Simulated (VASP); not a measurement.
Ni, 1 atom in the cell. The structure is cubic, space group Fm-3m (No. 225). The conventional cell has a = 3.463 Å, b = 3.463 Å, c = 3.463 Å, α = 90.00°, β = 90.00°, γ = 90.00°. Within 3.2 Å of Ni (site symmetry m-3m) lie 12 Ni at 2.45 Å. 

```yaml
Program: VASP 6.6.1
Task: single point
Functional: PBEsol
Potentials_or_basis: VASP PAW PBE potentials, release 64 (Ni)
Cutoff: 520 eV
k_mesh: 16 × 16 × 16
Occupations: gaussian, width 0.15 eV
Spin: collinear spin, ferromagnetic start
Starting_moments: "[0.73] μB"
Dipole_correction: no
Further_INCAR_settings: ALGO = Fast; EDIFF = 1e-07; NBANDS = 15
```

Potentials or basis: VASP PAW PBE potentials, release 64 (Ni).

Launch:

```bash
$ cat potpaw_PBE.64/Ni/POTCAR > POTCAR
$ mpirun -np 1 vasp_std > vasp.out
```

Hardware: 1 thread of AMD EPYC 7R43 64-Core Processor (Zen 3), with other jobs on the host.

Problem. How long does it take, and how much memory?

Solution. Wall time 89 s on 1 thread of AMD EPYC 7R43 64-Core Processor (Zen 3) (shared host), peak memory 0.11 GiB. Counts: scf iterations 14, k points 145.
